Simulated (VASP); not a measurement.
# BaSrI4 (P4/mmm) in VASP: further runs

The runs below take BaSrI4 through single point, relaxation of cell and atoms, with LDA.

All numbers are computed with VASP 6.6.1; they aren't measurements. Logs are shortened: lines on timing, memory, paths and dates and some standing lists are left out, and cuts for length are marked.

## Step 1: The cell of the first run

The structure is tetragonal, space group P4/mmm (No. 123). Conventional cell: a = 5.588 Å, b = 5.588 Å, c = 7.938 Å, α = 90.00°, β = 90.00°, γ = 90.00°. Ba (site symmetry 4/mmm) has 8 I at 3.46 Å within 4.6 Å. Sr (site symmetry 4/mmm) has 8 I at 3.39 Å within 4.5 Å. Within 4.5 Å of I (site symmetry 2mm) lie 2 Sr at 3.39 Å and 2 Ba at 3.46 Å and 6 I at 3.84 to 4.09 Å.

## Step 2: Single point, LDA

The input, INCAR:

```
SYSTEM = BaSrI4
PREC = Accurate
ENCUT = 520
EDIFF = 1E-7
ISMEAR = 0
SIGMA = 0.01
LREAL = .False.
LASPH = .True.
NELM = 80
ALGO = Normal
ISIF = 2
LWAVE = .False.
LCHARG = .False.
NBANDS = 33
```

The input, KPOINTS:

```
regular mesh
0
Gamma
  4 4 4
  0 0 0
```

The input, POSCAR:

```
BaSrI4
1.0
    5.5883830574      0.0000000000      0.0000000000
    0.0000000000      5.5883830574      0.0000000000
    0.0000000000      0.0000000000      7.9378942933
Ba Sr I
1 1 4
Direct
    0.5000000000      0.5000000000      0.0000000000
    0.0000000000      0.0000000000      0.5000000000
    0.0000000000      0.5000000000      0.2578281503
    0.5000000000      0.0000000000      0.2578281503
    0.0000000000      0.5000000000      0.7421718497
    0.5000000000      0.0000000000      0.7421718497
```

Potentials or basis: VASP PAW LDA potentials, release 64 (Ba_sv, Sr_sv, I).

Started as:

```bash
$ cat potpaw_LDA.64/Ba_sv/POTCAR potpaw_LDA.64/Sr_sv/POTCAR potpaw_LDA.64/I/POTCAR > POTCAR
$ mpirun -np 1 vasp_std > vasp.out
```

OUTCAR:

```text
SYSTEM = BaSrI4
   PREC = Accurate
   ENCUT = 520
   EDIFF = 1E-7
   ISMEAR = 0
   LREAL = .False.
   LASPH = .True.
   NELM = 80
   ISIF = 2

 ion  position               nearest neighbor table
   1  0.500  0.500  0.000-   3 3.46   4 3.46   5 3.46   6 3.46   4 3.46   6 3.46   3 3.46   5 3.46

   2  0.000  0.000  0.500-   3 3.39   4 3.39   5 3.39   6 3.39   3 3.39   5 3.39   4 3.39   6 3.39

   3  0.000  0.500  0.258-   2 3.39   2 3.39   1 3.46   1 3.46
   4  0.500  0.000  0.258-   2 3.39   2 3.39   1 3.46   1 3.46
   5  0.000  0.500  0.742-   2 3.39   2 3.39   1 3.46   1 3.46
   6  0.500  0.000  0.742-   2 3.39   2 3.39   1 3.46   1 3.46

  LATTYP: Found a simple tetragonal cell.
 ALAT       =     5.5883830574
 C/A-ratio  =     1.4204277359

  Lattice vectors:

 A1 = (   5.5883830574,   0.0000000000,   0.0000000000)
 A2 = (   0.0000000000,   5.5883830574,   0.0000000000)
 A3 = (   0.0000000000,   0.0000000000,   7.9378942933)

Analysis of symmetry for initial positions (statically):
=====================================================================
 Subroutine PRICEL returns:
 Original cell was already a primitive cell.

 Routine SETGRP: Setting up the symmetry group for a
 simple tetragonal supercell.

 Subroutine GETGRP returns: Found 16 space group operations
 (whereof 16 operations were pure point group operations)
 out of a pool of 16 trial point group operations.

The static configuration has the point symmetry D_4h.

Analysis of symmetry for dynamics (positions and initial velocities):
=====================================================================
 Subroutine PRICEL returns:
 Original cell was already a primitive cell.

 Routine SETGRP: Setting up the symmetry group for a
 simple tetragonal supercell.

 Subroutine GETGRP returns: Found 16 space group operations
 (whereof 16 operations were pure point group operations)
 out of a pool of 16 trial point group operations.

The dynamic configuration has the point symmetry D_4h.

 Subroutine INISYM returns: Found 16 space group operations
 (whereof 16 operations are pure point group operations),
 and found     1 'primitive' translations

----------------------------------------------------------------------------------------

                                     Primitive cell

  volume of cell :     247.9006

  direct lattice vectors                    reciprocal lattice vectors
     5.588383057  0.000000000  0.000000000     0.178942637  0.000000000  0.000000000
     0.000000000  5.588383057  0.000000000     0.000000000  0.178942637  0.000000000
     0.000000000  0.000000000  7.937894293     0.000000000  0.000000000  0.125977994

  length of vectors
     5.588383057  5.588383057  7.937894293     0.178942637  0.178942637  0.125977994

  position of ions in fractional coordinates (direct lattice)
     0.500000000  0.500000000  0.000000000
     0.000000000  0.000000000  0.500000000
     0.000000000  0.500000000  0.257828150
     0.500000000  0.000000000  0.257828150
     0.000000000  0.500000000  0.742171850
     0.500000000  0.000000000  0.742171850

  ion indices of the primitive-cell ions
   primitive index   ion index
                 1           1
                 2           2
                 3           3
                 4           4
                 5           5
                 6           6

----------------------------------------------------------------------------------------

 KPOINTS: regular mesh

Automatic generation of k-mesh.
 Grid dimensions read from file:
 generate k-points for:    4    4    4

 Generating k-lattice:

  Cartesian coordinates                     Fractional coordinates (reciprocal lattice)
     0.044735659  0.000000000  0.000000000     0.250000000  0.000000000  0.000000000
     0.000000000  0.044735659  0.000000000     0.000000000  0.250000000  0.000000000
     0.000000000  0.000000000  0.031494499     0.000000000  0.000000000  0.250000000

  Length of vectors
     0.044735659  0.044735659  0.031494499

  Shift w.r.t. Gamma in fractional coordinates (k-lattice)
     0.000000000  0.000000000  0.000000000

 Subroutine IBZKPT returns following result:
 ===========================================

 Found     18 irreducible k-points:

 Following reciprocal coordinates:
            Coordinates               Weight
  0.000000  0.000000  0.000000      1.000000
  0.250000  0.000000  0.000000      4.000000
  0.500000  0.000000  0.000000      2.000000
  0.250000  0.250000  0.000000      4.000000
  0.500000  0.250000  0.000000      4.000000
  0.500000  0.500000  0.000000      1.000000
[... 10 lines left out ...]
  0.500000  0.250000  0.500000      4.000000
  0.500000  0.500000  0.500000      1.000000
   k-points           NKPTS =     18   k-points in BZ     NKDIM =     18   number of bands    NBANDS=     33
   number of dos      NEDOS =    301   number of ions     NIONS =      6
   total plane-waves  NPLWV = 105840
   dimension x,y,z NGX =    42 NGY =   42 NGZ =   60
   dimension x,y,z NGXF=    84 NGYF=   84 NGZF=  120
   ions per type =               1   1   4
   NGX,Y,Z   is equivalent  to a cutoff of  12.49, 12.49, 12.57 a.u.
   NGXF,Y,Z  is equivalent  to a cutoff of  24.99, 24.99, 25.13 a.u.
 SYSTEM =  BaSrI4
   PREC   = accura    normal or accurate (medium, high low for compatibility)
   ISTART =      0    job   : 0-new  1-cont  2-samecut
   ICHARG =      2    charge: 1-file 2-atom 10-const
   ISPIN  =      1    spin polarized calculation?
   LNONCOLLINEAR =      F non collinear calculations
   LSORBIT =      F    spin-orbit coupling
   LASPH  =      T    aspherical Exc in radial PAW
   ENCUT  =  520.0 eV  38.22 Ry    6.18 a.u.  10.39 10.39 14.76*2*pi/ulx,y,z
   NELM   =     80;   NELMIN=  2; NELMDL= -5     # of ELM steps
   EDIFF  = 0.1E-06   stopping-criterion for ELM
   LREAL  =      F    real-space projection
   EDIFFG = 0.1E-05   stopping-criterion for IOM
   NSW    =      0    number of steps for IOM
   IBRION =     -1    ionic relax: 0-MD 1-quasi-New 2-CG
   NFREE  =      0    steps in history (QN), initial steepest desc. (CG)
   ISIF   =      2    stress and relaxation
   ISYM   =      2    0-nonsym 1-usesym 2-fastsym
   POTIM  = 0.5000    time-step for ionic-motion
   TEBEG  =    0.0;   TEEND  =   0.0 temperature during run
   PSTRESS=    0.0 pullay stress
   NELECT =      48.0000    total number of electrons
   NUPDOWN=      -1.0000    fix difference up-down
   EMIN   =  10.00;   EMAX   =-10.00  energy-range for DOS
   EFERMI =   0.00;   METHOD = LEGACY
   ISMEAR =     0;   SIGMA  =   0.01  broadening in eV -4-tet -1-fermi 0-gaus
   EFERMI_NEDOS =   21; number of points for ismear=-14 and -15
   IALGO  =     38    algorithm
   IMIX   =      4    mixing-type and parameters
     AMIX     =   0.40;   BMIX     =  1.00
     AMIX_MAG =   1.60;   BMIX_MAG =  1.00
  volume/ion in A,a.u.               =      41.32       278.82
  Fermi-wavevector in a.u.,A,eV,Ry     =   0.947100  1.789760 12.204415  0.896999
  Thomas-Fermi vector in A             =   2.075162
   LORBIT       =      0    0 simple, 1 ext, 2 COOP (PROOUT), +10 PAW based schemes
   GGA     = CA    functional components
   LHFCALC =     F    Hartree Fock is set to
   AEXX    =    0.0000 exact exchange contribution
   IVDW    =     0    specifies the selected vdW correction
   LEPSILON=     F    determine dielectric tensor
   LRPA    =     F    only Hartree local field effects (RPA)
 non-spin polarized calculation
 Gauss-broadening in eV      SIGMA  =   0.01
  energy-cutoff  :      520.00
  volume of cell :      247.90
 maximum number of plane-waves:      6710
 NGX is ok and might be reduce to    42

 number of electron      48.0000002 magnetization

 Free energy of the ion-electron system (eV)
  ---------------------------------------------------
  ext. energy  EPLUGINS =         0.00000000
  ---------------------------------------------------
  free energy    TOTEN  =       -22.61008118 eV

  energy without entropy =      -22.61008118  energy(sigma->0) =      -22.61008118

 E-fermi :   2.2628     XC(G=0):  -8.4218

 val. band max:        2.1254596474   @ k =   0.5000   0.5000   0.0000
 cond. band min:       4.7922515365   @ k =   0.5000   0.5000   0.0000
 fundamental gap:      2.6667918891
 Fermi energy:         2.2628101806

 k-point     1 :       0.0000    0.0000    0.0000
  band No.  band energies     occupation
      1     -32.4050      2.00000
      2     -24.6108      2.00000
      3     -14.5362      2.00000
      4     -14.5066      2.00000
      5     -14.5066      2.00000
      6     -10.3898      2.00000
[... 25 lines left out ...]
     32       7.4998      0.00000
     33       7.5467      0.00000

 k-point     2 :       0.2500    0.0000    0.0000
  band No.  band energies     occupation
      1     -32.4050      2.00000
      2     -24.6101      2.00000
      3     -14.5311      2.00000
      4     -14.5224      2.00000
      5     -14.5063      2.00000
      6     -10.2979      2.00000
[... 25 lines left out ...]
     32       7.1525      0.00000
     33       7.4480      0.00000

 k-point     3 :       0.5000    0.0000    0.0000
  band No.  band energies     occupation
      1     -32.4049      2.00000
      2     -24.6093      2.00000
      3     -14.5379      2.00000
      4     -14.5261      2.00000
      5     -14.5059      2.00000
      6     -10.4215      2.00000
[... 25 lines left out ...]
     32       7.4270      0.00000
     33       7.6034      0.00000

 k-point     4 :       0.2500    0.2500    0.0000
  band No.  band energies     occupation
      1     -32.4049      2.00000
      2     -24.6093      2.00000
      3     -14.5262      2.00000
      4     -14.5222      2.00000
      5     -14.5219      2.00000
      6     -10.2720      2.00000
[... 457 lines left out ...]
     32       7.4358      0.00000
     33       7.5377      0.00000

 k-point    17 :       0.5000    0.2500    0.5000
  band No.  band energies     occupation
      1     -32.4048      2.00000
      2     -24.6085      2.00000
      3     -14.5374      2.00000
      4     -14.5215      2.00000
      5     -14.5215      2.00000
      6     -10.3589      2.00000
[... 25 lines left out ...]
     32       7.4913      0.00000
     33       7.7225      0.00000

 k-point    18 :       0.5000    0.5000    0.5000
  band No.  band energies     occupation
      1     -32.4047      2.00000
      2     -24.6078      2.00000
      3     -14.5369      2.00000
      4     -14.5369      2.00000
      5     -14.5166      2.00000
      6     -10.3607      2.00000
[... 25 lines left out ...]
     32       6.9337      0.00000
     33       7.6434      0.00000

------------------------ aborting loop because EDIFF is reached ----------------------------------------

  FORCE on cell =-STRESS in cart. coord.  units (eV):
  Direction    XX          YY          ZZ          XY          YZ          ZX
  --------------------------------------------------------------------------------------
  -------------------------------------------------------------------------------------
  Total        0.4063395      0.4063395      0.4102787      0.0000000      0.0000000      0.0000000
  in kB        2.6261649      2.6261649      2.6516238      0.0000000      0.0000000      0.0000000
  external PRESSURE =       2.6346512 kB  Pullay stress =       0.0000000 kB

 VOLUME and BASIS-vectors are now :
 -----------------------------------------------------------------------------
  energy-cutoff  :      520.00
  volume of cell :      247.90
      direct lattice vectors                 reciprocal lattice vectors
     5.588383057  0.000000000  0.000000000     0.178942637  0.000000000  0.000000000
     0.000000000  5.588383057  0.000000000     0.000000000  0.178942637  0.000000000
     0.000000000  0.000000000  7.937894293     0.000000000  0.000000000  0.125977994

 POSITION                                       TOTAL-FORCE (eV/Angst)
 -----------------------------------------------------------------------------------
      2.79419      2.79419      0.00000         0.000000      0.000000      0.000000
      0.00000      0.00000      3.96895         0.000000      0.000000      0.000000
      0.00000      2.79419      2.04661         0.000000     -0.000000      0.030177
      2.79419      0.00000      2.04661        -0.000000      0.000000      0.030177
      0.00000      2.79419      5.89128         0.000000     -0.000000     -0.030177
      2.79419      0.00000      5.89128         0.000000      0.000000     -0.030177
 -----------------------------------------------------------------------------------
    total drift:                               -0.000000     -0.000000     -0.000000

  FREE ENERGIE OF THE ION-ELECTRON SYSTEM (eV)
  ---------------------------------------------------
  free  energy   TOTEN  =       -22.6100811786 eV

  energy  without entropy=      -22.6100811786  energy(sigma->0) =      -22.61008118
```

Wall time 5.5 min (1 thread of Oxide Virtual Turin-like, shared host); peak memory 0.31 GiB.

What came out:

```yaml
Free_energy: -22.6101 eV
Pressure: 0.3 GPa
Largest_force: 0.030 eV/Å
Band_gap_on_the_k_mesh: 2.67 eV
```

Forces in eV/Å, atoms in the order of the input:
```
Ba   0.000  0.000  0.000
Sr   0.000  0.000  0.000
I    0.000  0.000  0.030
I    0.000  0.000  0.030
I    0.000  0.000 -0.030
I    0.000  0.000 -0.030
```

Caveat: spin-orbit coupling is left out, which moves the levels of the heavy elements.

## Step 3: Relaxation of cell and atoms, LDA

This run uses another cell than the first one, of 46.37 Å³/atom.

The input, INCAR:

```
PREC = Accurate ; ENCUT = 600
EDIFF = 1E-6 ; ISMEAR = 0
SIGMA = 0.01 ; LREAL = F
LASPH = T ; NELM = 60
ALGO = Normal ; ISIF = 3
LWAVE = F ; LCHARG = F
IBRION = 2 ; NSW = 80
EDIFFG = -0.01
```

The input, KPOINTS:

```
regular mesh
0
Gamma
  4 4 4
```

The input, POSCAR:

```
BaSrI4
1.0
    5.8070900000      0.0000000000      0.0000000000
    0.0000000000      5.8070900000      0.0000000000
    0.0000000000      0.0000000000      8.2510300000
Ba Sr I
1 1 4
Direct
    0.5000000000      0.5000000000      0.0000000000
    0.0000000000      0.0000000000      0.5000000000
    0.0000000000      0.5000000000      0.2579400000
    0.5000000000      0.0000000000      0.2579400000
    0.0000000000      0.5000000000      0.7420600000
    0.5000000000      0.0000000000      0.7420600000
```

Potentials or basis: VASP PAW LDA potentials, release 64 (Ba_sv, Sr_sv, I).

Started as:

```bash
$ cat potpaw_LDA.64/Ba_sv/POTCAR potpaw_LDA.64/Sr_sv/POTCAR potpaw_LDA.64/I/POTCAR > POTCAR
$ mpirun -np 1 vasp_std > vasp.out
```

It took 26 min on 1 thread of Oxide Virtual Turin-like, shared host; peak memory 0.43 GiB.

It converged, with:

* Free energy: -22.6132 eV
* Relaxed volume: 41.75 Å³/atom
* Relaxed cell: a = 5.607 Å, b = 5.607 Å, c = 7.968 Å, α = 90.00°, β = 90.00°, γ = 90.00°
* Space group after relaxing (to 0.1 Å): P4/mmm (No. 123)
* Energy gained by relaxing: 35.8 meV/atom
* Ionic steps: 8
* Pressure after relaxing: 0.0 GPa
* Largest force after relaxing: 0.009 eV/Å
* Band gap on the k mesh: 2.69 eV

Forces on the atoms (eV/Å):
```
Ba   0.000  0.000  0.000
Sr   0.000  0.000  0.000
I    0.000  0.000  0.009
I    0.000  0.000  0.009
I    0.000  0.000 -0.009
I    0.000  0.000 -0.009
```

Step by step:
```tsv
step	energy change (eV)	largest force (eV/Å)	pressure (GPa)	volume (Å³)
1	0.0000	0.0104	-2.23	278.24
2	-0.2121	0.0208	-0.29	253.06
3	-0.2146	0.0222	-0.01	250.37
4	-0.2145	0.0224	0.05	249.83
5	-0.2147	0.0174	0.00	250.29
6	-0.2147	0.0148	-0.02	250.54
7	-0.2147	0.0140	-0.03	250.61
8	-0.2148	0.0085	-0.03	250.53
```

Final structure:
```yaml
crystal:
  lattice:
    - [5.60744, 0.00000, 0.00000]
    - [0.00000, 5.60744, 0.00000]
    - [0.00000, 0.00000, 7.96753]
  atoms:
    - { symbol: Ba, position: [0.50000, 0.50000, 0.00000] }
    - { symbol: Sr, position: [0.00000, 0.00000, 0.50000] }
    - { symbol: I, position: [0.00000, 0.50000, 0.25841] }
    - { symbol: I, position: [0.50000, 0.00000, 0.25841] }
    - { symbol: I, position: [0.00000, 0.50000, 0.74159] }
    - { symbol: I, position: [0.50000, 0.00000, 0.74159] }
```

Levels at points of the mesh, in eV from the valence-band top:
| k point | band 21 | band 22 | band 23 | band 24 | band 25 | band 26 | band 27 | band 28 |
| --- | --- | --- | --- | --- | --- | --- | --- | --- |
| (0.00, 0.00, 0.00) | -0.51 | -0.50 | -0.50 | -0.02 | 2.83 | 3.48 | 3.50 | 3.65 |
| (0.50, 0.00, 0.00) | -1.48 | -1.29 | -0.49 | -0.38 | 3.78 | 3.84 | 4.11 | 4.41 |
| (0.50, 0.50, 0.00) | -0.60 | -0.57 | 0.00 | 0.00 | 2.69 | 3.29 | 4.62 | 4.62 |
| (0.00, 0.00, 0.50) | -0.58 | -0.58 | -0.41 | -0.41 | 3.38 | 3.47 | 3.87 | 4.01 |
| (0.50, 0.00, 0.50) | -1.59 | -1.44 | -1.28 | -1.26 | 3.97 | 3.97 | 4.10 | 4.12 |
| (0.50, 0.50, 0.50) | -0.52 | -0.44 | -0.17 | -0.11 | 3.70 | 4.01 | 4.17 | 4.23 |

Caveat: spin-orbit coupling is left out, which moves the levels of the heavy elements.
